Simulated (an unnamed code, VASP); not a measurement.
**Ag in VASP and in the unnamed code**

INCAR

```
PREC = Accurate ; ENCUT = 520
EDIFF = 1E-7 ; ISMEAR = 0
SIGMA = 0.1 ; LREAL = False
LASPH = True ; NELM = 60
ALGO = Normal ; ISIF = 2
LWAVE = False ; LCHARG = False
GGA = PE ; NBANDS = 12
```

KPOINTS

```
regular mesh
0
Gamma
  8 8 8
```

The input POSCAR:

```
Ag
1.0
    0.0000000000      2.0521781806      2.0521781806
    2.0521781806      0.0000000000      2.0521781806
    2.0521781806      2.0521781806      0.0000000000
Ag
1
Direct
    0.0000000000      0.0000000000      0.0000000000
```

Input for the unnamed code:

```yaml
crystal:
  lattice:
    - [0.0, 2.0521781806, 2.0521781806]
    - [2.0521781806, 0.0, 2.0521781806]
    - [2.0521781806, 2.0521781806, 0.0]
  atoms:
    - { symbol: Ag, position: [0.0, 0.0, 0.0] }
basis:
  ecutwfc: 420
kpoints:
  mp_grid: { grid: [8, 8, 8] }
hamiltonian:
  xc: pbe
scf:
  occupations: { method: gaussian, width: 0.1 }
output:
  forces: true
  stress: true
  eigenvalues: true
```

Alike in both runs: task single point; functional PBE; k mesh 8 × 8 × 8; occupations gaussian, width 0.1 eV; no spin polarisation.

```csv
,VASP,unnamed code
version,VASP 6.6.1,unnamed code
potentials or method,"VASP PAW PBE potentials, release 64 (Ag)","scalar-relativistic, plane waves, PAW"
plane-wave cutoff (eV),520,420
valence electrons in the cell,11,19
```

The unnamed code gave:

```
gap on the k mesh at the Fermi level (eV) : none
pressure (GPa)                            : 3.7
```

**Question.** Which values does VASP return?

**Answer.** gap on the k mesh at the Fermi level (eV): none; pressure (GPa): 3.5.

A gap of «none» marks a metal or a gap that the smearing closes. VASP's potentials hold 11 valence electrons a cell and the unnamed code's 19, so a difference there can come from the potentials and not from the codes.

How long it took:

- unnamed code: 0.45 s of wall time on 1 thread of an AMD EPYC 7R13 (Zen 3), started by `dft run input.yaml --threads 1 --pin off --max-ram 2560MiB --backend cpu --events-out ev --progress --plain --runs-dir out`.

Each time is that of a single run on a shared host, so it is rough. A run may also have computed things that aren't shown. The unnamed code was a development build.
